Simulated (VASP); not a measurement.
Write the native input for VASP 6.6.1 that does the following.

```yaml
Task: single point
Functional: r2SCAN
Potentials_or_basis: VASP PAW PBE potentials, release 64 (Ca_sv)
Cutoff: 550 eV
k_mesh: 7 × 7 × 10
Occupations: fermi-dirac, width 0.1 eV
Spin: no spin polarisation
Dipole_correction: no
Further_INCAR_settings: ALGO = Normal; EDIFF = 1e-06; NBANDS = 22
```

The system is Ca.

```
Ca
1.0
     6.16075    0.00000    0.00000
    -3.08038    5.33537    0.00000
     0.00000    0.00000    3.66124
Ca
3
Direct
  0.00000 0.00000 0.00000
  0.33333 0.66667 0.50000
  0.66667 0.33333 0.50000
```

This isn't the form of Ca at room conditions, which is fcc.

These files were run (other wordings do the same):

POSCAR

```
Ca
1.0
    6.1607526228      0.0000000000      0.0000000000
   -3.0803763114      5.3353682778      0.0000000000
    0.0000000000      0.0000000000      3.6612365914
Ca
3
Direct
    0.0000000000      0.0000000000      0.0000000000
    0.3333333333      0.6666666667      0.5000000000
    0.6666666667      0.3333333333      0.5000000000
```

INCAR.step1

```
SYSTEM = Ca
PREC = Accurate
ENCUT = 550
ISMEAR = -1
SIGMA = 0.1
LREAL = .False.
LASPH = .True.
NELM = 120
NBANDS = 22
GGA = PE
ALGO = Normal
EDIFF = 1E-5
LWAVE = .True.
LCHARG = .False.
GGA_COMPAT = .False.
```

INCAR.step2

```
SYSTEM = Ca
PREC = Accurate
ENCUT = 550
EDIFF = 1E-6
ISMEAR = -1
SIGMA = 0.1
LREAL = .False.
LASPH = .True.
NELM = 120
ALGO = Normal
ISIF = 2
LWAVE = .False.
LCHARG = .True.
METAGGA = R2SCAN
LMIXTAU = .True.
LELF = .True.
LVHAR = .True.
NBANDS = 22
ISTART = 1
GGA_COMPAT = .False.
```

KPOINTS

```
regular mesh
0
Gamma
  7 7 10
  0 0 0
```

Potentials or basis: VASP PAW PBE potentials, release 64 (Ca_sv).

The run is started by

```bash
$ cat potpaw_PBE.64/Ca_sv/POTCAR > POTCAR
$ cp INCAR.step1 INCAR
$ mpirun -np 1 vasp_std > vasp.out
$ cp INCAR.step2 INCAR
$ mpirun -np 1 vasp_std > vasp.out
```

Results of the run:

| Item | Value |
| --- | --- |
| Pressure | 1.7 GPa |
| Band gap on the k mesh | zero (bands 15 and 16 overlap by 0.42 eV) |

Caveat: the PAW data sets were made with another functional, which shifts forces and pressure a little.

Wall time 12 min on 1 thread of Oxide Virtual Turin-like Processor, with other jobs on the host, peak memory 0.28 GiB.
